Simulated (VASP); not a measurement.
KCl: single point with PBE

The system is KCl.

```
K Cl
1.0
     0.00000    3.19070    3.19070
     3.19070    0.00000    3.19070
     3.19070    3.19070    0.00000
K Cl
1 1
Direct
  0.00000 0.00000 0.00000
  0.50000 0.50000 0.50000
```

| Property | Result |
| --- | --- |
| Program | VASP 6.6.1 |
| Task | single point |
| Functional | PBE |
| Potentials or basis | VASP PAW PBE potentials, release 64 (K_sv, Cl) |
| Cutoff | 500 eV |
| k mesh | 6 × 6 × 6 |
| Occupations | gaussian, width 0.02 eV |
| Spin | no spin polarisation |
| Dipole correction | no |
| Further INCAR settings | ALGO = Normal; EDIFF = 1e-06; NBANDS = 15 |

```
Pressure               : 0.0 GPa
Band gap on the k mesh : 5.05 eV
```

Levels at points of the mesh, in eV from the valence-band top:
| k point | band 6 | band 7 | band 8 | band 9 | band 10 | band 11 |
| --- | --- | --- | --- | --- | --- | --- |
| (0.00, 0.00, 0.00) | 0.00 | 0.00 | 0.00 | 5.05 | 8.35 | 8.35 |
| (0.50, 0.00, 0.00) | -0.98 | -0.29 | -0.29 | 7.47 | 8.43 | 10.39 |
| (0.50, 0.50, 0.00) | -0.63 | -0.21 | -0.21 | 6.56 | 8.16 | 9.83 |

Run time: 21 s on 1 thread of Intel Xeon 8481C (shared host), peak memory 0.2 GiB.
